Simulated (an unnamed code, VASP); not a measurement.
# RbBr: VASP beside the unnamed code

Contents of POSCAR:

```
RbBr
1.0
    0.0000000000      3.8694968646      3.8694968646
    3.8694968646      0.0000000000      3.8694968646
    3.8694968646      3.8694968646      0.0000000000
Rb Br
1 1
Direct
    0.0000000000      0.0000000000      0.0000000000
    0.2500000000      0.2500000000      0.2500000000
```

Contents of INCAR.step1:

```
  PREC = Accurate
  ENCUT = 520
  EDIFF = 1E-5
  ISMEAR = 0
  SIGMA = 0.01
  LREAL = F
  LASPH = T
  NELM = 100
  ALGO = Normal
  ISIF = 2
  LWAVE = T
  LCHARG = F
  NBANDS = 15
  GGA = PE
```

The input INCAR.step2:

```
  PREC = Accurate
  ENCUT = 520
  EDIFF = 1E-6
  ISMEAR = 0
  SIGMA = 0.01
  LREAL = F
  LASPH = T
  NELM = 100
  ALGO = Normal
  ISIF = 2
  LWAVE = F
  LCHARG = F
  GGA = PE
  LHFCALC = T
  AEXX = 1.0
  ALDAC = 0.0
  AGGAC = 0.0
  PRECFOCK = Normal
  NBANDS = 15
  ISTART = 1
```

Contents of KPOINTS:

```
Automatic mesh
0
Gamma
  4 4 4
```

Input for the unnamed code:

```yaml
crystal:
  lattice:
    - [0.0, 3.8694968646, 3.8694968646]
    - [3.8694968646, 0.0, 3.8694968646]
    - [3.8694968646, 3.8694968646, 0.0]
  atoms:
    - { symbol: Rb, position: [0.0, 0.0, 0.0] }
    - { symbol: Br, position: [0.25, 0.25, 0.25] }
kpoints:
  mp_grid: { grid: [4, 4, 4] }
hamiltonian:
  xc: hf
scf:
  occupations: { method: fixed }
  n_extra_bands: 4
output:
  forces: true
  stress: true
  eigenvalues: true
```

Alike in both runs: task single point; functional HF; k mesh 4 × 4 × 4; no spin polarisation.

```csv
,VASP,unnamed code
version,VASP 6.6.1,unnamed code
potentials or method,"VASP PAW PBE potentials, release 64 (Rb_sv, Br)",plane waves
plane-wave cutoff (eV),520,420
occupations,"gaussian, width 0.01 eV",fixed
valence electrons in the cell,16,16
```

|  | VASP | unnamed code | unnamed code less VASP |
| --- | --- | --- | --- |
| gap on the k mesh at the Fermi level (eV) | 10.98 | 10.95 | -0.032 |
| pressure (GPa) | 0.9 | 1.0 | +0.08 |

VASP's potentials were made for PBE, not for HF. The unnamed code's warnings: stress exchange threshold loose, stress scf threshold loose.

Run times:

- unnamed code: 16 s of wall time on 4 threads of an Arm Neoverse V1, started by `dft run input.yaml --threads 4 --pin off --max-ram 3686MiB --backend cpu --events-out ev --progress --plain --runs-dir out`.

Each time is that of a single run on a shared host, so it is rough. A time includes anything else that the run computed. The unnamed code was a development build. These times show the scale of the cost.
